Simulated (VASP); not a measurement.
Input of a VASP 6.6.1 run:

File INCAR:

```
SYSTEM = KZnF3
ALGO = Normal
EDIFF = 1E-6
ENCUT = 520
GGA = PE
GGA_COMPAT = .FALSE.
ISIF = 2
ISMEAR = -1
LASPH = .TRUE.
LCHARG = .TRUE.
LELF = .TRUE.
LREAL = .FALSE.
LVHAR = .TRUE.
LWAVE = .FALSE.
NBANDS = 29
NELM = 120
NELMDL = -8
PREC = Accurate
SIGMA = 0.1
```

Contents of KPOINTS:

```
k-points
0
G
  4 4 4
  0 0 0
```

The input POSCAR:

```
KZnF3
1.0
    4.0500000000      0.0000000000      0.0000000000
    0.0000000000      4.0500000000      0.0000000000
    0.0000000000      0.0000000000      4.5500000000
K Zn F
1 1 3
Direct
    0.0000000000      0.0000000000      0.0000000000
    0.5000000000      0.5000000000      0.4450549451
    0.5000000000      0.5000000000      0.0000000000
    0.0000000000      0.5000000000      0.4450549451
    0.5000000000      0.0000000000      0.4450549451
```

Potentials or basis: VASP PAW PBE potentials, release 64 (K_sv, Zn, F).

Command:

```bash
$ cat potpaw_PBE.64/K_sv/POTCAR potpaw_PBE.64/Zn/POTCAR potpaw_PBE.64/F/POTCAR > POTCAR
$ mpirun -np 1 vasp_std > vasp.out
```

Predict the band gap on the k mesh.

3.31 eV (least direct gap 4.64 eV).

What does it give for the largest force?

0.696 eV/Å.

Forces on the atoms (eV/Å):
```
K    0.000  0.000 -0.177
Zn   0.000  0.000  0.153
F    0.000  0.000 -0.696
F    0.000  0.000  0.360
F    0.000  0.000  0.360
```

Timing: the PBE single point behind this (5 atoms in its input) needed 57 s (wall time) on one MPI rank of Intel Xeon 8481C. The host was shared, so the time is rough.
